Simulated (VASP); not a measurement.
# Li2GeN (P-6m2) in VASP: single point with PBE

Aim: the single point of Li2GeN with PBE.

All numbers are computed with VASP 6.6.1; they aren't measurements. Logs are shortened: lines on timing, memory, paths and dates and some standing lists are left out, and cuts for length are marked.

**1. The cell of the first run**

It takes space group P-6m2 (No. 187, hexagonal). The conventional cell has a = 2.800 Å, b = 2.800 Å, c = 7.668 Å, α = 90.00°, β = 90.00°, γ = 120.00°. Li (site symmetry 3m) has 3 N at 2.01 Å and 7 Li at 2.39 to 2.80 Å within 2.8 Å. Ge (site symmetry -6m2) has 6 Ge at 2.80 Å and 6 Li at 3.10 Å and 2 N at 3.83 Å within 3.9 Å. N (site symmetry -6m2) has 6 Li at 2.01 Å and 6 N at 2.80 Å within 2.8 Å.

The cell was generated, and may not be a known phase.

**2. Single point, PBE**

INCAR

```
SYSTEM = Li2GeN
  ALGO = Normal
  EDIFF = 1E-6
  ENCUT = 750
  GGA = PE
  GGA_COMPAT = .False.
  ISIF = 2
  ISMEAR = 0
  LASPH = .True.
  LCHARG = .True.
  LELF = .True.
  LREAL = .False.
  LVHAR = .True.
  LWAVE = .False.
  NBANDS = 20
  NELM = 120
  PREC = Accurate
  SIGMA = 0.2
```

KPOINTS

```
k-points
0
Gamma
  8 8 3
  0 0 0
```

POSCAR

```
Li2GeN
1.0
    2.7997994998      0.0000000028      0.0000000000
   -1.3998997523      2.4246974909      0.0000000000
    0.0000000000      0.0000000000      7.6682379599
Li Ge N
2 1 1
Direct
    0.0000000000      0.0000000000      0.6555799939
    0.0000000000      0.0000000000      0.3444200061
    0.6666666667      0.3333333333      0.0000000000
    0.6666666667      0.3333333333      0.5000000000
```

Potentials or basis: VASP PAW PBE potentials, release 64 (Li_sv, Ge_d, N).

Started as:

```console
cat potpaw_PBE.64/Li_sv/POTCAR potpaw_PBE.64/Ge_d/POTCAR potpaw_PBE.64/N/POTCAR > POTCAR
mpirun -np 1 vasp_std > vasp.out
```

OUTCAR:

```text
SYSTEM = Li2GeN
   EDIFF = 1E-6
   ENCUT = 750
   GGA = PE
   ISIF = 2
   ISMEAR = 0
   LASPH = .True.
   LREAL = .False.
   NELM = 120
   PREC = Accurate

 ion  position               nearest neighbor table
   1  0.000  0.000  0.656-   4 2.01   4 2.01   4 2.01   2 2.39
   2  0.000  0.000  0.344-   4 2.01   4 2.01   4 2.01   1 2.39
   3  0.667  0.333  0.000-
   4  0.667  0.333  0.500-   1 2.01   2 2.01   1 2.01   2 2.01   1 2.01   2 2.01

  LATTYP: Found a hexagonal cell.
 ALAT       =     2.7997994998
 C/A-ratio  =     2.7388525359

  Lattice vectors:

 A1 = (   2.7997994998,   0.0000000028,   0.0000000000)
 A2 = (  -1.3998997523,   2.4246974909,   0.0000000000)
 A3 = (   0.0000000000,   0.0000000000,   7.6682379599)

Analysis of symmetry for initial positions (statically):
=====================================================================
 Subroutine PRICEL returns:
 Original cell was already a primitive cell.

 Routine SETGRP: Setting up the symmetry group for a
 hexagonal supercell.

 Subroutine GETGRP returns: Found 12 space group operations
 (whereof 12 operations were pure point group operations)
 out of a pool of 24 trial point group operations.

The static configuration has the point symmetry D_3h.

Analysis of symmetry for dynamics (positions and initial velocities):
=====================================================================
 Subroutine PRICEL returns:
 Original cell was already a primitive cell.

 Routine SETGRP: Setting up the symmetry group for a
 hexagonal supercell.

 Subroutine GETGRP returns: Found 12 space group operations
 (whereof 12 operations were pure point group operations)
 out of a pool of 24 trial point group operations.

The dynamic configuration has the point symmetry D_3h.

 Subroutine INISYM returns: Found 12 space group operations
 (whereof 12 operations are pure point group operations),
 and found     1 'primitive' translations

----------------------------------------------------------------------------------------

                                     Primitive cell

  volume of cell :      52.0571

  direct lattice vectors                    reciprocal lattice vectors
     2.799799500  0.000000003  0.000000000     0.357168433  0.206211291  0.000000000
    -1.399899752  2.424697491  0.000000000    -0.000000000  0.412422582  0.000000000
     0.000000000  0.000000000  7.668237960     0.000000000  0.000000000  0.130408055

  length of vectors
     2.799799500  2.799799500  7.668237960     0.412422582  0.412422582  0.130408055

  position of ions in fractional coordinates (direct lattice)
     0.000000000  0.000000000  0.655579994
     0.000000000  0.000000000  0.344420006
     0.666666667  0.333333333  0.000000000
     0.666666667  0.333333333  0.500000000

  ion indices of the primitive-cell ions
   primitive index   ion index
                 1           1
                 2           2
                 3           3
                 4           4

----------------------------------------------------------------------------------------

 KPOINTS: k-points

Automatic generation of k-mesh.
 Grid dimensions read from file:
 generate k-points for:    8    8    3

 Generating k-lattice:

  Cartesian coordinates                     Fractional coordinates (reciprocal lattice)
     0.044646054  0.025776411  0.000000000     0.125000000  0.000000000  0.000000000
    -0.000000000  0.051552823  0.000000000     0.000000000  0.125000000  0.000000000
     0.000000000  0.000000000  0.043469352     0.000000000  0.000000000  0.333333333

  Length of vectors
     0.051552823  0.051552823  0.043469352

  Shift w.r.t. Gamma in fractional coordinates (k-lattice)
     0.000000000  0.000000000  0.000000000

 Subroutine IBZKPT returns following result:
 ===========================================

 Found     20 irreducible k-points:

 Following reciprocal coordinates:
            Coordinates               Weight
  0.000000  0.000000  0.000000      1.000000
  0.125000  0.000000  0.000000      6.000000
  0.250000  0.000000  0.000000      6.000000
  0.375000  0.000000  0.000000      6.000000
  0.500000  0.000000  0.000000      3.000000
  0.125000  0.125000  0.000000      6.000000
[... 12 lines left out ...]
  0.250000  0.250000  0.333333     12.000000
  0.375000  0.250000  0.333333     12.000000
   k-points           NKPTS =     20   k-points in BZ     NKDIM =     20   number of bands    NBANDS=     20
   number of dos      NEDOS =    301   number of ions     NIONS =      4
   total plane-waves  NPLWV =  54880
   dimension x,y,z NGX =    28 NGY =   28 NGZ =   70
   dimension x,y,z NGXF=    56 NGYF=   56 NGZF=  140
   ions per type =               2   1   1
   NGX,Y,Z   is equivalent  to a cutoff of  16.63, 16.63, 15.18 a.u.
   NGXF,Y,Z  is equivalent  to a cutoff of  33.25, 33.25, 30.35 a.u.
 SYSTEM =  Li2GeN
   PREC   = accura    normal or accurate (medium, high low for compatibility)
   ISTART =      0    job   : 0-new  1-cont  2-samecut
   ICHARG =      2    charge: 1-file 2-atom 10-const
   ISPIN  =      1    spin polarized calculation?
   LNONCOLLINEAR =      F non collinear calculations
   LSORBIT =      F    spin-orbit coupling
   LASPH  =      T    aspherical Exc in radial PAW
   ENCUT  =  750.0 eV  55.12 Ry    7.42 a.u.   6.25  6.25 17.12*2*pi/ulx,y,z
   NELM   =    120;   NELMIN=  2; NELMDL= -5     # of ELM steps
   EDIFF  = 0.1E-05   stopping-criterion for ELM
   LREAL  =      F    real-space projection
   EDIFFG = 0.1E-04   stopping-criterion for IOM
   NSW    =      0    number of steps for IOM
   IBRION =     -1    ionic relax: 0-MD 1-quasi-New 2-CG
   NFREE  =      0    steps in history (QN), initial steepest desc. (CG)
   ISIF   =      2    stress and relaxation
   ISYM   =      2    0-nonsym 1-usesym 2-fastsym
   POTIM  = 0.5000    time-step for ionic-motion
   TEBEG  =    0.0;   TEEND  =   0.0 temperature during run
   PSTRESS=    0.0 pullay stress
   NELECT =      25.0000    total number of electrons
   NUPDOWN=      -1.0000    fix difference up-down
   EMIN   =  10.00;   EMAX   =-10.00  energy-range for DOS
   EFERMI =   0.00;   METHOD = LEGACY
   ISMEAR =     0;   SIGMA  =   0.20  broadening in eV -4-tet -1-fermi 0-gaus
   EFERMI_NEDOS =   21; number of points for ismear=-14 and -15
   IALGO  =     38    algorithm
   IMIX   =      4    mixing-type and parameters
     AMIX     =   0.40;   BMIX     =  1.00
     AMIX_MAG =   1.60;   BMIX_MAG =  1.00
  volume/ion in A,a.u.               =      13.01        87.82
  Fermi-wavevector in a.u.,A,eV,Ry     =   1.282020  2.422667 22.362200  1.643575
  Thomas-Fermi vector in A             =   2.414356
   LORBIT       =      0    0 simple, 1 ext, 2 COOP (PROOUT), +10 PAW based schemes
   GGA     = PE    functional components
   LHFCALC =     F    Hartree Fock is set to
   AEXX    =    0.0000 exact exchange contribution
   IVDW    =     0    specifies the selected vdW correction
   LEPSILON=     F    determine dielectric tensor
   LRPA    =     F    only Hartree local field effects (RPA)
 non-spin polarized calculation
 Gauss-broadening in eV      SIGMA  =   0.20
  energy-cutoff  :      750.00
  volume of cell :       52.06
 maximum number of plane-waves:      2440
 NGX is ok and might be reduce to    28
   NGX = 13   NGY = 13   NGZ = 35

 number of electron      25.0000005 magnetization

 Free energy of the ion-electron system (eV)
  ---------------------------------------------------
  ext. energy  EPLUGINS =         0.00000000
  ---------------------------------------------------
  free energy    TOTEN  =       -15.82518489 eV

  energy without entropy =      -15.79603396  energy(sigma->0) =      -15.81060943

 E-fermi :   3.4873     XC(G=0):  -9.7357

 val. band max:        3.2137780161   @ k =   0.2500   0.1250   0.0000
 cond. band min:       3.5069337150   @ k =   0.2500   0.1250   0.0000
 fundamental gap:      0.2931556989
 Fermi energy:         3.4873168723

 k-point     1 :       0.0000    0.0000    0.0000
  band No.  band energies     occupation
      1     -40.9131      2.00000
      2     -40.8665      2.00000
      3     -21.4523      2.00000
      4     -21.4523      2.00000
      5     -21.4353      2.00000
      6     -21.3262      2.00000
[... 12 lines left out ...]
     19      18.5796      0.00000
     20      18.8403      0.00000

 k-point     2 :       0.1250    0.0000    0.0000
  band No.  band energies     occupation
      1     -40.9072      2.00000
      2     -40.8614      2.00000
      3     -21.4595      2.00000
      4     -21.4305      2.00000
      5     -21.4180      2.00000
      6     -21.3384      2.00000
[... 12 lines left out ...]
     19      16.7286      0.00000
     20      18.0702      0.00000

 k-point     3 :       0.2500    0.0000    0.0000
  band No.  band energies     occupation
      1     -40.8929      2.00000
      2     -40.8489      2.00000
      3     -21.4808      2.00000
      4     -21.3774      2.00000
      5     -21.3738      2.00000
      6     -21.3676      2.00000
[... 12 lines left out ...]
     19      14.5292      0.00000
     20      15.3053      0.00000

 k-point     4 :       0.3750    0.0000    0.0000
  band No.  band energies     occupation
      1     -40.8786      2.00000
      2     -40.8365      2.00000
      3     -21.5027      2.00000
      4     -21.3965      2.00000
      5     -21.3421      2.00000
      6     -21.3304      2.00000
[... 337 lines left out ...]
 k-point    19 :       0.2500    0.2500    0.3333
  band No.  band energies     occupation
      1     -40.8726      2.00000
      2     -40.8314      2.00000
      3     -21.4401      2.00000
      4     -21.3925      2.00000
      5     -21.3781      2.00000
      6     -21.3606      2.00000
[... 12 lines left out ...]
     19      13.1578      0.00000
     20      14.0499      0.00000

 k-point    20 :       0.3750    0.2500    0.3333
  band No.  band energies     occupation
      1     -40.8684      2.00000
      2     -40.8277      2.00000
      3     -21.4272      2.00000
      4     -21.3929      2.00000
      5     -21.3705      2.00000
      6     -21.3564      2.00000
[... 12 lines left out ...]
     19      12.6259      0.00000
     20      14.2595      0.00000

------------------------ aborting loop because EDIFF is reached ----------------------------------------

  FORCE on cell =-STRESS in cart. coord.  units (eV):
  Direction    XX          YY          ZZ          XY          YZ          ZX
  --------------------------------------------------------------------------------------
  -------------------------------------------------------------------------------------
  Total        0.0153755      0.0153755      0.0413362      0.0000000     -0.0000000      0.0000000
  in kB        0.4732162      0.4732162      1.2722158      0.0000000     -0.0000000      0.0000000
  external PRESSURE =       0.7395494 kB  Pullay stress =       0.0000000 kB

 VOLUME and BASIS-vectors are now :
 -----------------------------------------------------------------------------
  energy-cutoff  :      750.00
  volume of cell :       52.06
      direct lattice vectors                 reciprocal lattice vectors
     2.799799500  0.000000003  0.000000000     0.357168433  0.206211291  0.000000000
    -1.399899752  2.424697491  0.000000000    -0.000000000  0.412422582  0.000000000
     0.000000000  0.000000000  7.668237960     0.000000000  0.000000000  0.130408055

 POSITION                                       TOTAL-FORCE (eV/Angst)
 -----------------------------------------------------------------------------------
      0.00000      0.00000      5.02714        -0.000000      0.000000     -0.015023
      0.00000      0.00000      2.64109        -0.000000      0.000000      0.015023
      1.39990      0.80823      0.00000         0.000000     -0.000000      0.000000
      1.39990      0.80823      3.83412         0.000000      0.000000      0.000000
 -----------------------------------------------------------------------------------
    total drift:                                0.000000     -0.000000      0.000000

  FREE ENERGIE OF THE ION-ELECTRON SYSTEM (eV)
  ---------------------------------------------------
  free  energy   TOTEN  =       -15.8251848947 eV

  energy  without entropy=      -15.7960339626  energy(sigma->0) =      -15.81060943
```

Wall time 72 s (1 thread of Intel Xeon 8481C, shared host); peak memory 0.24 GiB.

What came out:

```
Free energy            : -15.8252 eV
Pressure               : 0.1 GPa
Largest force          : 0.015 eV/Å
Band gap on the k mesh : zero (an odd number of electrons rules out a gap without spin polarisation)
```

Forces on the atoms (eV/Å):
```
Li   0.000  0.000 -0.015
Li   0.000  0.000  0.015
Ge   0.000  0.000  0.000
N    0.000  0.000  0.000
```

Caveat: an odd number of electrons without spin polarisation forces a metal; a magnetic or distorted state may lie lower.

The gap in the log of VASP goes by the Fermi energy; the results here count the filled bands.